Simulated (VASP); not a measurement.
# AlNi (P4/mmm) in VASP: a series of runs

Runs on AlNi. Level: PBEsol. Tasks: single point.

Program: VASP 6.6.1. These are calculated values, not measurements. Logs are shortened: lines on timing, memory, paths and dates and some standing lists are left out, and cuts for length are marked.

## 1. The cell of the first run

Symmetry: P4/mmm, No. 123, tetragonal system. Conventional cell: a = 2.906 Å, b = 2.906 Å, c = 2.945 Å, α = 90.00°, β = 90.00°, γ = 90.00°. Al (site symmetry 4/mmm) has 8 Ni at 2.53 Å and 6 Al at 2.91 to 2.95 Å within 3.3 Å. Within 3.3 Å of Ni (site symmetry 4/mmm) lie 8 Al at 2.53 Å and 6 Ni at 2.91 to 2.95 Å.

## 2. Single point, PBEsol

The input, INCAR:

```
SYSTEM = AlNi
ALGO = Fast
EDIFF = 1E-6
ENCUT = 520
GGA = PS
ISIF = 2
ISMEAR = 0
LASPH = .True.
LCHARG = .False.
LREAL = .False.
LWAVE = .False.
NBANDS = 14
NELM = 100
PREC = Accurate
SIGMA = 0.15
```

The input, KPOINTS:

```
k-points
0
Gamma
  16 16 16
  0 0 0
```

The input, POSCAR:

```
AlNi
1.0
    2.0548796087     -2.0548250032      0.0000000000
    2.0548796087      2.0548250032      0.0000000000
    0.0000000000      0.0000000000      2.9454000000
Al Ni
1 1
Direct
    0.0000000000      0.0000000000      0.0000000000
    0.5000000000      0.5000000000      0.5000000000
```

Potentials or basis: VASP PAW PBE potentials, release 64 (Al, Ni).

Launch:

```sh
$ cat potpaw_PBE.64/Al/POTCAR potpaw_PBE.64/Ni/POTCAR > POTCAR
$ mpirun -np 1 vasp_std > vasp.out
```

OUTCAR:

```text
SYSTEM = AlNi
   EDIFF = 1E-6
   ENCUT = 520
   GGA = PS
   ISIF = 2
   ISMEAR = 0
   LASPH = .True.
   LREAL = .False.
   NELM = 100
   PREC = Accurate

 ion  position               nearest neighbor table
   1  0.000  0.000  0.000-   2 2.53   2 2.53   2 2.53   2 2.53   2 2.53   2 2.53   2 2.53   2 2.53

   2  0.500  0.500  0.500-   1 2.53   1 2.53   1 2.53   1 2.53   1 2.53   1 2.53   1 2.53   1 2.53

  LATTYP: Found a base centered orthorhombic cell.
 ALAT       =     4.1096500064
 B/A-ratio  =     1.0000265743
 C/A-ratio  =     0.7167033678

  Lattice vectors:

 A1 = (  -2.0548796087,  -2.0548250032,   0.0000000000)
 A2 = (   2.0548796087,  -2.0548250032,   0.0000000000)
 A3 = (   0.0000000000,   0.0000000000,   2.9454000000)

Analysis of symmetry for initial positions (statically):
=====================================================================
 Subroutine PRICEL returns:
 Original cell was already a primitive cell.

 Routine SETGRP: Setting up the symmetry group for a
 base centered orthorhombic supercell.

 Subroutine GETGRP returns: Found  8 space group operations
 (whereof  8 operations were pure point group operations)
 out of a pool of  8 trial point group operations.

The static configuration has the point symmetry D_2h.

Analysis of symmetry for dynamics (positions and initial velocities):
=====================================================================
 Subroutine PRICEL returns:
 Original cell was already a primitive cell.

 Routine SETGRP: Setting up the symmetry group for a
 base centered orthorhombic supercell.

 Subroutine GETGRP returns: Found  8 space group operations
 (whereof  8 operations were pure point group operations)
 out of a pool of  8 trial point group operations.

The dynamic configuration has the point symmetry D_2h.

 Subroutine INISYM returns: Found  8 space group operations
 (whereof  8 operations are pure point group operations),
 and found     1 'primitive' translations

----------------------------------------------------------------------------------------

                                     Primitive cell

  volume of cell :      24.8734

  direct lattice vectors                    reciprocal lattice vectors
     2.054879609 -2.054825003  0.000000000     0.243323257 -0.243329724  0.000000000
     2.054879609  2.054825003  0.000000000     0.243323257  0.243329724  0.000000000
     0.000000000  0.000000000  2.945400000     0.000000000  0.000000000  0.339512460

  length of vectors
     2.906000000  2.906000000  2.945400000     0.344115623  0.344115623  0.339512460
[... 94 lines left out ...]
   EMIN   =  10.00;   EMAX   =-10.00  energy-range for DOS
   EFERMI =   0.00;   METHOD = LEGACY
   ISMEAR =     0;   SIGMA  =   0.15  broadening in eV -4-tet -1-fermi 0-gaus
   EFERMI_NEDOS =   21; number of points for ismear=-14 and -15
   IALGO  =     68    algorithm
   IMIX   =      4    mixing-type and parameters
     AMIX     =   0.40;   BMIX     =  1.00
     AMIX_MAG =   1.60;   BMIX_MAG =  1.00
  volume/ion in A,a.u.               =      12.44        83.93
  Fermi-wavevector in a.u.,A,eV,Ry     =   1.318694  2.491971 23.659913  1.738955
  Thomas-Fermi vector in A             =   2.448646
   LORBIT       =      0    0 simple, 1 ext, 2 COOP (PROOUT), +10 PAW based schemes
   GGA     = PS    functional components
   LHFCALC =     F    Hartree Fock is set to
   AEXX    =    0.0000 exact exchange contribution
   IVDW    =     0    specifies the selected vdW correction
   LEPSILON=     F    determine dielectric tensor
   LRPA    =     F    only Hartree local field effects (RPA)
 non-spin polarized calculation
 RMM-DIIS sequential band-by-band and
 Gauss-broadening in eV      SIGMA  =   0.15
  energy-cutoff  :      520.00
  volume of cell :       24.87
 maximum number of plane-waves:       699
 NGX is ok and might be reduce to    24

 number of electron      13.0000002 magnetization

 Free energy of the ion-electron system (eV)
  ---------------------------------------------------
  ext. energy  EPLUGINS =         0.00000000
  ---------------------------------------------------
  free energy    TOTEN  =       -11.54990227 eV

  energy without entropy =      -11.54079698  energy(sigma->0) =      -11.54534962

 E-fermi :   9.3937     XC(G=0): -11.9763

 val. band max:        9.3903935764   @ k =   0.3750   0.2500   0.1250
 cond. band min:       9.4073858197   @ k =  -0.3750   0.1250   0.3125
 fundamental gap:      0.0169922433
 Fermi energy:         9.3936669384

 k-point     1 :       0.0000    0.0000    0.0000
  band No.  band energies     occupation
      1      -1.4585      2.00000
      2       6.3324      2.00000
      3       6.3437      2.00000
      4       7.9161      2.00000
      5       7.9162      2.00000
      6       7.9526      2.00000
      7      14.4127      0.00000
      8      14.8772      0.00000
      9      14.8774      0.00000
     10      17.3442      0.00000
     11      17.4626      0.00000
     12      22.4327      0.00000
     13      29.7372      0.00000
     14      29.8213      0.00000
[... 377 lines left out ...]
      1      -1.3173      2.00000
      2       6.3469      2.00000
      3       6.3550      2.00000
      4       7.8787      2.00000
      5       7.8915      2.00000
      6       7.8965      2.00000
      7      14.0230      0.00000
      8      14.3402      0.00000
      9      14.6019      0.00000
     10      17.6824      0.00000
     11      18.5484      0.00000
     12      22.9511      0.00000
     13      28.2927      0.00000
     14      28.8599      0.00000

 [... further k-points ...]

------------------------ aborting loop because EDIFF is reached ----------------------------------------

  FORCE on cell =-STRESS in cart. coord.  units (eV):
  Direction    XX          YY          ZZ          XY          YZ          ZX
  --------------------------------------------------------------------------------------
  -------------------------------------------------------------------------------------
  Total       -1.3705339     -1.3696725     -1.5101999      0.0000000      0.0000000      0.0000000
  in kB      -88.2805135    -88.2250285    -97.2768512      0.0000000      0.0000000      0.0000000
  external PRESSURE =     -91.2607977 kB  Pullay stress =       0.0000000 kB

 VOLUME and BASIS-vectors are now :
 -----------------------------------------------------------------------------
  energy-cutoff  :      520.00
  volume of cell :       24.87
      direct lattice vectors                 reciprocal lattice vectors
     2.054879609 -2.054825003  0.000000000     0.243323257 -0.243329724  0.000000000
     2.054879609  2.054825003  0.000000000     0.243323257  0.243329724  0.000000000
     0.000000000  0.000000000  2.945400000     0.000000000  0.000000000  0.339512460

 POSITION                                       TOTAL-FORCE (eV/Angst)
 -----------------------------------------------------------------------------------
      0.00000      0.00000      0.00000        -0.000000      0.000000      0.000000
      2.05488      0.00000      1.47270         0.000000     -0.000000      0.000000
 -----------------------------------------------------------------------------------
    total drift:                                0.000000     -0.000000     -0.000000

  FREE ENERGIE OF THE ION-ELECTRON SYSTEM (eV)
  ---------------------------------------------------
  free  energy   TOTEN  =       -11.5499022673 eV

  energy  without entropy=      -11.5407969782  energy(sigma->0) =      -11.54534962
```

OSZICAR:

```text
N       E                     dE             d eps       ncg     rms          rms(c)
DAV:   1     0.394756781108E+02    0.39476E+02   -0.53542E+03 18602   0.958E+02
DAV:   2    -0.113696695400E+02   -0.50845E+02   -0.45787E+02 19650   0.177E+02
DAV:   3    -0.131051412814E+02   -0.17355E+01   -0.17159E+01 23460   0.365E+01
DAV:   4    -0.131283273956E+02   -0.23186E-01   -0.23179E-01 22018   0.384E+00
DAV:   5    -0.131290205340E+02   -0.69314E-03   -0.69312E-03 23596   0.726E-01    0.124E+01
RMM:   6    -0.154893333076E+02   -0.23603E+01   -0.16678E+01 22351   0.509E+01    0.181E+01
RMM:   7    -0.115726200505E+02    0.39167E+01   -0.46624E+00 20477   0.262E+01    0.113E+00
RMM:   8    -0.115613739136E+02    0.11246E-01   -0.11266E-01 19554   0.331E+00    0.779E-01
RMM:   9    -0.115543488809E+02    0.70250E-02   -0.34694E-02 20719   0.112E+00    0.591E-01
RMM:  10    -0.115498620994E+02    0.44868E-02   -0.81521E-03 22277   0.113E+00    0.114E-01
RMM:  11    -0.115501800359E+02   -0.31794E-03   -0.87612E-04 24800   0.355E-01    0.163E-01
RMM:  12    -0.115498906119E+02    0.28942E-03   -0.46900E-04 23569   0.245E-01    0.189E-02
RMM:  13    -0.115498999860E+02   -0.93742E-05   -0.95722E-05 25157   0.672E-02    0.128E-02
RMM:  14    -0.115499015489E+02   -0.15628E-05   -0.18356E-05 25743   0.294E-02    0.128E-02
RMM:  15    -0.115499022673E+02   -0.71843E-06   -0.18533E-06 16877   0.134E-02
   1 F= -.11549902E+02 E0= -.11545350E+02  d E =-.910529E-02
```

stdout:

```text
POSCAR found type information on POSCAR AlNi
 POSCAR found :  2 types and       2 ions
 scaLAPACK will be used
 -----------------------------------------------------------------------------
|                                                                             |
|                                                                             |
|     You enforced a specific xc type in the INCAR file but a different       |
|     I HOPE YOU KNOW WHAT YOU ARE DOING!                                     |
|                                                                             |
 -----------------------------------------------------------------------------

 LDA part: xc-table for (Slater+PW92), standard interpolation
 POSCAR, INCAR and KPOINTS ok, starting setup
 FFT: planning ... GRIDC
 FFT: planning ... GRID_SOFT
 FFT: planning ... GRID
 WAVECAR not read
 entering main loop
```

It took 77 s on 1 thread of Intel Xeon 6975P-C (Granite Rapids), shared host; peak memory 0.33 GiB.

What came out:

- Free energy: -11.5499 eV
- Pressure: -9.1 GPa
- Band gap on the k mesh: zero (an odd number of electrons rules out a gap without spin polarisation)

Stress tensor (GPa, compression positive):
```
-8.83  0.00  0.00
 0.00 -8.82  0.00
 0.00  0.00 -9.73
```

Levels at points of the mesh, in eV from the Fermi level:
| k point | band 4 | band 5 | band 6 | band 7 | band 8 | band 9 | band 10 | band 11 |
| --- | --- | --- | --- | --- | --- | --- | --- | --- |
| (0.00, 0.00, 0.00) | -1.48 | -1.48 | -1.44 | 5.02 | 5.48 | 5.48 | 7.95 | 8.07 |
| (0.50, 0.00, 0.00) | -2.18 | -2.11 | -1.39 | -0.60 | 8.24 | 9.52 | 9.96 | 10.31 |
| (0.50, 0.50, 0.00) | -2.72 | -2.00 | -2.00 | -0.95 | 1.47 | 2.39 | 11.64 | 14.63 |
| (0.00, 0.00, 0.50) | -2.11 | -2.11 | -1.36 | -0.69 | 8.25 | 9.91 | 9.91 | 10.55 |
| (0.50, 0.00, 0.50) | -2.77 | -1.95 | -1.94 | -0.98 | 1.35 | 2.27 | 11.96 | 14.84 |
| (0.50, 0.50, 0.50) | -0.96 | -0.92 | 1.99 | 2.02 | 2.02 | 3.38 | 4.26 | 4.26 |

Caveat: the cell stands under tension; the PAW data sets were made with another functional, which shifts forces and pressure a little.

## 3. Single point, PBEsol

This run uses another cell than the first one, of 12.51 Å³/atom.

The input, INCAR:

```
PREC = Accurate
ENCUT = 520
EDIFF = 1E-7
ISMEAR = 0
SIGMA = 0.15
LREAL = False
LASPH = True
NELM = 80
ALGO = Fast
ISIF = 2
LWAVE = False
LCHARG = False
GGA = PS
NBANDS = 14
```

The input, KPOINTS:

```
regular mesh
0
Gamma
  16 16 16
```

The input, POSCAR:

```
AlNi
1.0
    2.0885383387     -2.0884828388      0.0000000000
    2.0885383387      2.0884828388      0.0000000000
    0.0000000000      0.0000000000      2.8688666979
Al Ni
1 1
Direct
    0.0000000000      0.0000000000      0.0000000000
    0.5000000000      0.5000000000      0.5000000000
```

Potentials or basis: VASP PAW PBE potentials, release 64 (Al, Ni).

Launch:

```sh
$ cat potpaw_PBE.64/Al/POTCAR potpaw_PBE.64/Ni/POTCAR > POTCAR
$ mpirun -np 1 vasp_std > vasp.out
```

Run time: 81 s. Hardware: 1 thread of Intel Xeon 6975P-C (Granite Rapids), shared host; peak memory 0.33 GiB.

It converged, with:

```
Free energy            : -11.5383 eV
Pressure               : -9.6 GPa
Band gap on the k mesh : zero (an odd number of electrons rules out a gap without spin polarisation)
```

Stress tensor (GPa, compression positive):
```
-10.35   0.00   0.00
  0.00 -10.34   0.00
  0.00   0.00  -8.05
```

Levels at points of the mesh, in eV from the Fermi level:
| k point | band 4 | band 5 | band 6 | band 7 | band 8 | band 9 | band 10 | band 11 |
| --- | --- | --- | --- | --- | --- | --- | --- | --- |
| (0.00, 0.00, 0.00) | -1.51 | -1.43 | -1.43 | 4.97 | 4.97 | 5.99 | 7.88 | 8.07 |
| (0.50, 0.00, 0.00) | -2.17 | -2.01 | -1.35 | -0.69 | 8.21 | 9.41 | 10.09 | 10.38 |
| (0.50, 0.50, 0.00) | -2.88 | -1.87 | -1.87 | -1.00 | 1.20 | 2.12 | 12.26 | 15.19 |
| (0.00, 0.00, 0.50) | -2.17 | -2.17 | -1.41 | -0.49 | 8.25 | 9.53 | 9.53 | 10.38 |
| (0.50, 0.00, 0.50) | -2.62 | -2.00 | -1.98 | -0.94 | 1.48 | 2.36 | 11.57 | 14.43 |
| (0.50, 0.50, 0.50) | -0.97 | -0.90 | 2.00 | 2.00 | 2.05 | 3.33 | 4.08 | 4.38 |

Caveat: the cell stands under tension; the PAW data sets were made with another functional, which shifts forces and pressure a little. Spin polarisation is off, so any magnetic state and its effect on volume and gap are missing.

## 4. Single point, PBEsol

This run uses another cell than the first one, of 12.58 Å³/atom.

The input, INCAR:

```
SYSTEM = AlNi
ALGO     = Fast           ! electronic algorithm
EDIFF    = 1E-6           ! SCF threshold, eV
ENCUT    = 520            ! plane-wave cutoff, eV
GGA      = PS             ! functional
ISIF     = 2              ! what is computed and relaxed
ISMEAR   = 0              ! smearing method
LASPH    = .TRUE.         ! aspherical terms in the spheres
LCHARG   = .TRUE.         ! write CHGCAR
LELF     = .TRUE.         ! ELF
LREAL    = .FALSE.        ! projectors in reciprocal space
LVHAR    = .TRUE.       
LWAVE    = .FALSE.        ! write WAVECAR
NBANDS   = 14             ! bands
NELM     = 80             ! most SCF steps
PREC     = Accurate       ! precision mode
SIGMA    = 0.15           ! smearing width, eV
```

The input, KPOINTS:

```
k-points
0
G
  16 16 16
  0 0 0
```

The input, POSCAR:

```
AlNi
1.0
    2.1222677803     -2.1222113841      0.0000000000
    2.1222677803      2.1222113841      0.0000000000
    0.0000000000      0.0000000000      2.7924000000
Al Ni
1 1
Direct
    0.0000000000      0.0000000000      0.0000000000
    0.5000000000      0.5000000000      0.5000000000
```

Launch:

```sh
$ cat potpaw_PBE.64/Al/POTCAR potpaw_PBE.64/Ni/POTCAR > POTCAR
$ mpirun -np 1 vasp_std > vasp.out
```

Run time: 69 s. Hardware: 1 thread of Intel Xeon 6975P-C (Granite Rapids), shared host; peak memory 0.34 GiB.

It converged, with:

```
Free energy            : -11.5128 eV
Pressure               : -10.0 GPa
Band gap on the k mesh : zero (an odd number of electrons rules out a gap without spin polarisation)
```

Stress tensor (GPa, compression positive):
```
-11.94   0.00   0.00
  0.00 -11.94   0.00
  0.00   0.00  -6.20
```

Levels at points of the mesh, in eV from the Fermi level:
```
           k point  band 3  band 4  band 5  band 6  band 7  band 8  band 9  band 10  band 11  band 12
(0.00, 0.00, 0.00)   -3.01   -1.58   -1.38   -1.38    4.47    4.47    7.02     7.67     7.98    13.13
(0.50, 0.00, 0.00)   -2.64   -2.25   -1.86   -1.31   -0.79    8.06    8.87     9.51    11.30    11.62
(0.50, 0.50, 0.00)   -3.04   -3.04   -1.75   -1.75   -1.06    0.92    1.85    12.95    15.53    15.81
(0.00, 0.00, 0.50)   -2.48   -2.24   -2.24   -1.45   -0.30    8.27    9.18     9.18    10.23    10.23
(0.50, 0.00, 0.50)   -2.76   -2.40   -2.07   -2.00   -0.94    1.64    2.45    11.22    13.88    14.17
(0.50, 0.50, 0.50)   -3.85   -1.01   -0.86    2.00    2.00    2.12    3.31     3.75     4.50     4.50
```

Caveat: the stress differs along the axes, from -12 to -6 GPa; the PAW data sets were made with another functional, which shifts forces and pressure a little. Spin polarisation is off, so any magnetic state and its effect on volume and gap are missing.

## 5. Summary

```tsv
cell	further INCAR settings	gap on the mesh (eV)	pressure (GPa)
a = 2.906, b = 2.906, c = 2.945 Å, 2 atoms	ALGO = Fast; EDIFF = 1e-06; NBANDS = 14	none	-9.1
a = 2.954, b = 2.954, c = 2.869 Å, 2 atoms	ALGO = Fast; EDIFF = 1e-07; NBANDS = 14	none	-9.6
a = 3.001, b = 3.001, c = 2.792 Å, 2 atoms	ALGO = Fast; EDIFF = 1e-06; NBANDS = 14	none	-10.0
```

Alike in all rows: task single point; level PBEsol; potentials or basis VASP PAW PBE potentials, release 64 (Al, Ni); no spin polarisation; k mesh 16 × 16 × 16; cutoff (eV) 520; smearing gaussian 0.15 eV.

Caveats: the PAW data sets were made with another functional, which shifts forces and pressure a little; the cell stands under tension (at least some runs); the stress differs along the axes, from -12 to -6 GPa (at least some runs).

Absolute energies hang on the potentials; compare differences alone.
